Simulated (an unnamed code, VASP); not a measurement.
**Si8N: VASP beside the unnamed code**

File INCAR:

```
ALGO = Normal
EDIFF = 1E-6
ENCUT = 520
GGA = CA
GGA_COMPAT = False
ISIF = 2
ISMEAR = 0
LASPH = True
LCHARG = False
LREAL = False
LWAVE = False
NBANDS = 28
NELM = 120
PREC = Accurate
SIGMA = 0.15
```

Contents of KPOINTS:

```
k-points
0
Gamma
  6 6 6
```

POSCAR

```
Si8N
1.0
    4.6579848274      2.6892887940      1.8598059153
   -4.6579848274      2.6892887940      1.8598059153
    0.0000000000     -5.3785775880      1.8598059153
Si N
8 1
Direct
    0.0230623328      0.7214165780      0.5253456073
    0.9769376672      0.2785834220      0.4746543927
    0.7155045384      0.7155045384      0.7155045384
    0.2785834220      0.4746543927      0.9769376672
    0.4746543927      0.9769376672      0.2785834220
    0.7214165780      0.5253456073      0.0230623328
    0.2844954616      0.2844954616      0.2844954616
    0.5253456073      0.0230623328      0.7214165780
   -0.1785834220     -0.2746543927     -1.6769376672
```

Input for the unnamed code:

```yaml
crystal:
  lattice:
    - [4.6579848274, 2.689288794, 1.8598059153]
    - [-4.6579848274, 2.689288794, 1.8598059153]
    - [0.0, -5.378577588, 1.8598059153]
  atoms:
    - { symbol: Si, position: [0.0230623328, 0.721416578, 0.5253456073] }
    - { symbol: Si, position: [0.9769376672, 0.278583422, 0.4746543927] }
    - { symbol: Si, position: [0.7155045384, 0.7155045384, 0.7155045384] }
    - { symbol: Si, position: [0.278583422, 0.4746543927, 0.9769376672] }
    - { symbol: Si, position: [0.4746543927, 0.9769376672, 0.278583422] }
    - { symbol: Si, position: [0.721416578, 0.5253456073, 0.0230623328] }
    - { symbol: Si, position: [0.2844954616, 0.2844954616, 0.2844954616] }
    - { symbol: Si, position: [0.5253456073, 0.0230623328, 0.721416578] }
    - { symbol: "N", position: [-0.178583422, -0.2746543927, -1.6769376672] }
basis:
  ecutwfc: 420
kpoints:
  mp_grid: { grid: [6, 6, 6] }
hamiltonian:
  xc: lda
  pseudopotentials: { kind: paw, paw: { folder: soft_1 } }
scf:
  occupations: { method: gaussian, width: 0.15 }
output:
  forces: true
  stress: true
  eigenvalues: true
```

Alike in both runs: task single point; functional LDA; k mesh 6 × 6 × 6; occupations gaussian, width 0.15 eV; no spin polarisation.

|  | VASP | unnamed code |
| --- | --- | --- |
| version | VASP 6.6.1 | unnamed code |
| potentials or method | VASP PAW LDA potentials, release 64 (Si, N) | scalar-relativistic, plane waves, PAW |
| plane-wave cutoff (eV) | 520 | 420 |
| valence electrons in the cell | 37 | 37 |

|  | VASP | unnamed code | unnamed code less VASP |
| --- | --- | --- | --- |
| gap on the k mesh at the Fermi level (eV) | none | none | - |
| pressure (GPa) | 24.6 | 24.8 | +0.26 |
| traceless stress, the component that is largest in VASP (GPa) | -20.26 | -20.46 | -0.202 |
| rms of the force components (eV/Å) | 6.979 | 7.097 | +0.1173 |

The unnamed code warns that its potentials were made for another functional, while VASP's fit it. LDA's correlation is that of Perdew and Zunger in VASP and of Perdew and Wang (1992) in the unnamed code. Atom by atom the forces differ by 0.124 eV/Å (rms over components). A gap of «none» marks a metal or a gap that the smearing closes.

Cost of the runs:

|  | VASP | unnamed code |
| --- | --- | --- |
| wall time | not given | 11 s |
| run on | 1 core | 4 threads |
| processor | virtual AMD Turin | Arm Neoverse V2 |
| launch command | `mpirun -np 1 vasp_std > vasp.out` | `dft run input.yaml --threads 4 --pin off --max-ram 8192MiB --backend cpu --events-out ev --progress --plain --runs-dir out` |

Each time is that of a single run on a shared host, so it is rough. A run may also have computed things that aren't shown. The unnamed code was a development build. These times show the scale of the cost.
